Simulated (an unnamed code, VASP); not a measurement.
## Ge: VASP beside the unnamed code

Contents of INCAR:

```
  ALGO = Fast
  EDIFF = 1E-6
  ENCUT = 520
  GGA = PS
  ISIF = 2
  ISMEAR = 0
  LASPH = T
  LCHARG = F
  LREAL = F
  LWAVE = F
  NBANDS = 13
  NELM = 80
  PREC = Accurate
  SIGMA = 0.15
```

File KPOINTS:

```
k-points
0
Gamma
  24 24 22
```

POSCAR

```
Ge
1.0
    1.3826056148     -2.4439162042      0.0000000000
    1.3826056148      2.4439162042      0.0000000000
    0.0000000000      0.0000000000      2.6427277819
Ge
1
Direct
    0.5000000000      0.5000000000      0.0000000000
```

Input for the unnamed code:

```yaml
crystal:
  lattice:
    - [1.3826056148, -2.4439162042, 0.0]
    - [1.3826056148, 2.4439162042, 0.0]
    - [0.0, 0.0, 2.6427277819]
  atoms:
    - { symbol: Ge, position: [0.5, 0.5, 0.0] }
basis:
  ecutwfc: 420
kpoints:
  mp_grid: { grid: [24, 24, 22] }
hamiltonian:
  xc: pbesol
scf:
  occupations: { method: gaussian, width: 0.15 }
output:
  forces: true
  stress: true
  eigenvalues: true
```

Change from the starting cell: strain -0.0300 x Voigt [0, 1, 0, 0, 0, 0], atoms carried along.

Alike in both runs: task single point; functional PBEsol; k mesh 24 × 24 × 22; occupations gaussian, width 0.15 eV; no spin polarisation.

|  | VASP | unnamed code |
| --- | --- | --- |
| version | VASP 6.6.1 | unnamed code |
| potentials or method | VASP PAW PBE potentials, release 64 (Ge_d) | scalar-relativistic, plane waves, PAW |
| plane-wave cutoff (eV) | 520 | 420 |
| valence electrons in the cell | 14 | 14 |

|  | VASP | unnamed code | unnamed code less VASP |
| --- | --- | --- | --- |
| gap on the k mesh at the Fermi level (eV) | none | none | - |
| pressure (GPa) | 2.9 | 2.5 | -0.39 |
| traceless stress, the component that is largest in VASP (GPa) | -2.37 | -2.31 | +0.057 |

VASP's potentials were made for PBE, not for PBEsol. A gap of «none» marks a metal or a gap that the smearing closes.

How long it took:

- unnamed code: 17 s of wall time on 1 thread of an Arm Neoverse V2, started by `dft run input.yaml --threads 1 --pin off --max-ram 2560MiB --backend cpu --events-out ev --progress --plain --runs-dir out`.

Each run was timed once on a shared host, so it is rough. A run may also have computed things that aren't shown. The unnamed code was a development build. These times show the scale of the cost.
